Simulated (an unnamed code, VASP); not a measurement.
## P in VASP and in the unnamed code

The input INCAR:

```
PREC     = Accurate       # precision mode
ENCUT    = 500            # plane-wave cutoff, eV
EDIFF    = 1E-6           # SCF threshold, eV
ISMEAR   = 0              # smearing method
SIGMA    = 0.1            # smearing width, eV
LREAL    = False          # projectors in reciprocal space
LASPH    = True           # aspherical terms in the spheres
NELM     = 120            # most SCF steps
ALGO     = Normal         # electronic algorithm
ISIF     = 2              # what is computed and relaxed
LWAVE    = False          # write WAVECAR
LCHARG   = False          # write CHGCAR
GGA      = PE             # functional
NBANDS   = 8              # bands
GGA_COMPAT= False
```

Contents of KPOINTS:

```
regular mesh
0
Gamma
  8 8 8
```

File POSCAR:

```
P
1.0
    2.6146217088      0.0000000000      0.0000000000
    0.0000000000      2.6146217088      0.0000000000
    0.0000000000      0.0000000000      2.6146217088
P
1
Direct
    0.0000000000      0.0000000000      0.0000000000
```

Input for the unnamed code:

```yaml
crystal:
  lattice:
    - [2.6146217088, 0.0, 0.0]
    - [0.0, 2.6146217088, 0.0]
    - [0.0, 0.0, 2.6146217088]
  atoms:
    - { symbol: P, position: [0.0, 0.0, 0.0] }
basis:
  ecutwfc: 420
kpoints:
  mp_grid: { grid: [8, 8, 8] }
hamiltonian:
  xc: pbe
scf:
  occupations: { method: gaussian, width: 0.1 }
output:
  forces: true
  stress: true
  eigenvalues: true
```

Alike in both runs: task single point; functional PBE; k mesh 8 × 8 × 8; occupations gaussian, width 0.1 eV; no spin polarisation.

|  | VASP | unnamed code |
| --- | --- | --- |
| version | VASP 6.6.1 | unnamed code |
| potentials or method | VASP PAW PBE potentials, release 64 (P) | scalar-relativistic, plane waves, PAW |
| plane-wave cutoff (eV) | 500 | 420 |
| valence electrons in the cell | 5 | 5 |

|  | VASP | unnamed code | unnamed code less VASP |
| --- | --- | --- | --- |
| gap on the k mesh at the Fermi level (eV) | none | none | - |
| pressure (GPa) | -13.6 | -13.5 | +0.09 |

A gap of «none» marks a metal or a gap that the smearing closes.

Time and hardware:

|  | VASP | unnamed code |
| --- | --- | --- |
| wall time | not given | 0.53 s |
| run on | 1 core | 1 thread |
| processor | Intel Xeon 8259CL | Intel Xeon Platinum 8488C (Sapphire Rapids) |
| launch command | `mpirun -np 1 vasp_std > vasp.out` | `dft run input.yaml --threads 1 --pin off --max-ram 2560MiB --backend cpu --events-out ev --progress --plain --runs-dir out` |

Each time is that of a single run on a host shared with other jobs, which can slow it. A run may also have computed things that aren't shown. The unnamed code was a development build. These times show the scale of the cost.
